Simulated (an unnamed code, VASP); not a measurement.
# Two plane-wave programs on TiSi2

The input POSCAR:

```
TiSi2
1.0
    4.3746400000      0.0000000000      0.0000000000
   -2.1873200000      3.7885500000      0.0000000000
    0.0000000000      0.0000000000      2.5610100000
Ti Si
1 2
Direct
    0.0000000000      0.0000000000      0.0000000000
    0.3333300000      0.6666700000      0.5000000000
    0.6666700000      0.3333300000      0.5000000000
```

Contents of INCAR.step1:

```
PREC = Accurate ; ENCUT = 520
EDIFF = 1E-5 ; ISMEAR = -1
SIGMA = 0.05 ; LREAL = False
LASPH = True ; NELM = 100
ALGO = Normal ; ISIF = 2
LWAVE = True ; LCHARG = False
NBANDS = 17 ; GGA = PE
```

File INCAR.step2:

```
PREC = Accurate ; ENCUT = 520
EDIFF = 1E-6 ; ISMEAR = -1
SIGMA = 0.05 ; LREAL = False
LASPH = True ; NELM = 100
ALGO = Normal ; ISIF = 2
LWAVE = False ; LCHARG = False
GGA = PE ; LHFCALC = True
AEXX = 0.2 ; HFSCREEN = 0.2
PRECFOCK = Normal ; NBANDS = 17
ISTART = 1
```

Contents of KPOINTS:

```
Automatic mesh
0
Gamma
  4 4 5
```

input.yaml

```yaml
crystal:
  lattice:
    - [4.37464, 0.0, 0.0]
    - [-2.18732, 3.78855, 0.0]
    - [0.0, 0.0, 2.56101]
  atoms:
    - { symbol: Ti, position: [0.0, 0.0, 0.0] }
    - { symbol: Si, position: [0.33333, 0.66667, 0.5] }
    - { symbol: Si, position: [0.66667, 0.33333, 0.5] }
hamiltonian:
  xc: { exchange: pbe, correlation: pbe, exx: { coeff: 0.2, omega: 0.2 } }
  pseudopotentials: { kind: paw }
kpoints:
  mp_grid: { grid: [4, 4, 5] }
scf:
  occupations: { method: fermi_dirac, width: 0.05 }
output:
  forces: true
  stress: true
  eigenvalues: true
  write_density: true
  write_potential: true
  elf: true
  volumetric_format: npy
```

Alike in both runs: task single point; functional PBE-based screened hybrid with a share of 0.2 of exact exchange and HFSCREEN = 0.2; k mesh 4 × 4 × 5; occupations fermi-dirac, width 0.05 eV; no spin polarisation.

|  | VASP | unnamed code |
| --- | --- | --- |
| version | VASP 6.6.1 | unnamed code |
| potentials or method | VASP PAW PBE potentials, release 64 (Ti_sv, Si) | unnamed-code PAW |
| plane-wave cutoff (eV) | 520 | 420 |
| valence electrons in the cell | 20 | 20 |

```tsv
	VASP	unnamed code	unnamed code less VASP
gap on the k mesh at the Fermi level (eV)	none	none	-
pressure (GPa)	-2.1	-1.9	+0.27
traceless stress, the component that is largest in VASP (GPa)	-9.26	-9.15	+0.110
```

VASP's potentials were made for PBE, not for PBE-based screened hybrid. A gap of «none» marks a metal or a gap that the smearing closes. With one functional, cell and mesh, what is left measures potentials, basis and numerics.

The k mesh is coarse, so the values compare programs but aren't converged.

Cost of the runs:

|  | VASP | unnamed code |
| --- | --- | --- |
| wall time | not given | 20 s |
| run on | 1 core | 2 threads |
| processor | AMD EPYC 7R43 (Zen 3) | AMD EPYC 7R13 (Zen 3) |
| GPUs | none | 1 NVIDIA H100 GPU |
| launch command | `mpirun -np 1 vasp_std > vasp.out` | not recorded |

Each time is that of a single run on a shared host, so it is rough. A time includes anything else that the run computed. The unnamed code was a development build. These times show the scale of the cost.
